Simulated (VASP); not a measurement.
## Si2Bi2Se: single point with PBE

The system is Si2Bi2Se.

```
CELL_PARAMETERS angstrom
1.81887 1.05012 10.74720
-1.81887 1.05012 10.74720
0.00000 -2.10025 10.74720
ATOMIC_POSITIONS crystal
Si 0.61600 0.61600 0.61600
Si 0.38400 0.38400 0.38400
Bi 0.78207 0.78207 0.78207
Bi 0.21793 0.21793 0.21793
Se 0.00000 0.00000 0.00000
```

The cell was generated, and may not be a known phase.

* Program: VASP 6.6.1
* Task: single point
* Functional: PBE
* Potentials or basis: VASP PAW PBE potentials, release 64 (Si, Bi_d, Se)
* Cutoff: 500 eV
* k mesh: 4 × 4 × 4
* Occupations: gaussian, width 0.15 eV
* Spin: no spin polarisation
* Dipole correction: no
* Further INCAR settings: ALGO = Normal; EDIFF = 1e-06; NBANDS = 30

The pressure is 0.3 GPa and the largest force is 0.045 eV/Å. The band gap on the k mesh is zero (bands 22 and 23 overlap by 3.26 eV).

Forces on the atoms (eV/Å):
```
Si   0.000  0.000  0.045
Si   0.000  0.000 -0.045
Bi   0.000  0.000  0.036
Bi   0.000  0.000 -0.036
Se   0.000  0.000  0.000
```

Stress tensor (GPa, compression positive):
```
0.13 0.00 0.00
0.00 0.13 0.00
0.00 0.00 0.52
```

Levels at points of the mesh, in eV from the Fermi level:
```
           k point  band 18  band 19  band 20  band 21  band 22  band 23  band 24  band 25
(0.00, 0.00, 0.00)    -2.13    -1.34     1.42     1.42     2.28     2.38     2.38     2.85
(0.50, 0.00, 0.00)    -3.66    -3.53    -2.49    -2.30    -0.38     0.67     0.81     1.44
(0.50, 0.50, 0.00)    -4.19    -3.67    -1.50    -1.50    -0.54    -0.18     0.39     0.51
(0.50, 0.50, 0.50)    -2.13     0.18     1.44     1.44     1.49     2.26     2.26     3.76
```

It took 7.1 min on 1 thread of Intel(R) Xeon(R) Processor (Emerald Rapids), on a shared host, peak memory 0.92 GiB.

Caveat: the k points lie up to 0.50 Å⁻¹ apart, too coarse for converged energies and pressures of a metal; spin-orbit coupling is left out, which moves the levels of the heavy elements.
